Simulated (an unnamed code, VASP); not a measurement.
## MgS: VASP beside the unnamed code

File INCAR:

```
PREC = Accurate
ENCUT = 600
EDIFF = 1E-7
ISMEAR = 0
SIGMA = 0.01
LREAL = F
LASPH = T
NELM = 120
ALGO = Normal
ISIF = 3
LWAVE = F
LCHARG = F
GGA = PS
IBRION = 2
NSW = 100
EDIFFG = -0.002
GGA_COMPAT = F
NELMIN = 4
```

Contents of KPOINTS:

```
regular mesh
0
Gamma
  8 8 8
```

The input POSCAR:

```
MgS
1.0
    0.0000000000      2.6016500000      2.6016500000
    2.6016500000      0.0000000000      2.6016500000
    2.6016500000      2.6016500000      0.0000000000
Mg S
1 1
Direct
    0.0000000000      0.0000000000      0.0000000000
    0.5000000000      0.5000000000      0.5000000000
```

Input for the unnamed code:

```yaml
crystal:
  lattice:
    - [0.0, 2.60165, 2.60165]
    - [2.60165, 0.0, 2.60165]
    - [2.60165, 2.60165, 0.0]
  atoms:
    - { symbol: Mg, position: [0.0, 0.0, 0.0] }
    - { symbol: S, position: [0.5, 0.5, 0.5] }
kpoints:
  mp_grid: { grid: [8, 8, 8] }
scf:
  occupations: { method: fixed }
  eigensolver: { kind: davidson }
  n_extra_bands: 16
hamiltonian:
  xc: pbesol
  pseudopotentials: { kind: paw }
relax:
  f_tol: 0.002
  max_steps: 80
  cell: {}
output:
  forces: true
  stress: true
```

Alike in both runs: task relaxation of cell and atoms; functional PBEsol; k mesh 8 × 8 × 8; no spin polarisation.

|  | VASP | unnamed code |
| --- | --- | --- |
| version | VASP 6.6.1 | unnamed code |
| potentials or method | VASP PAW PBE potentials, release 64 (Mg, S) | PAW with the unnamed code's default frozen-core files, scalar-relativistic |
| plane-wave cutoff (eV) | 600 | 420 |
| occupations | gaussian, width 0.01 eV | fixed |
| valence electrons in the cell | 8 | 16 |

|  | VASP | unnamed code | unnamed code less VASP |
| --- | --- | --- | --- |
| relaxed volume (Å³/atom) | 17.36 | 17.39 | +0.038 |
| relaxed length of the cell vector where the two differ most in proportion (Å) | 3.662 | 3.664 | +0.0027 |

VASP's potentials were made for PBE, not for PBEsol. VASP's potentials hold 8 valence electrons a cell and the unnamed code's 16, so a difference there can come from the potentials and not from the codes.

Run times:

|  | VASP | unnamed code |
| --- | --- | --- |
| wall time | not given | 4.9 s |
| run on | 1 core | 1 thread |
| processor | Intel Xeon 8481C | Arm Neoverse V1 |
| launch command | `mpirun -np 1 vasp_std > vasp.out` | `dft run input.yaml --threads 1 --pin off --max-ram 3072MiB --backend cpu --events-out ev --progress --plain --runs-dir out` |

Each time is that of a single run on a shared host, so it is rough. The unnamed code's time covers its whole relaxation, of 4 steps. The unnamed code was a development build.
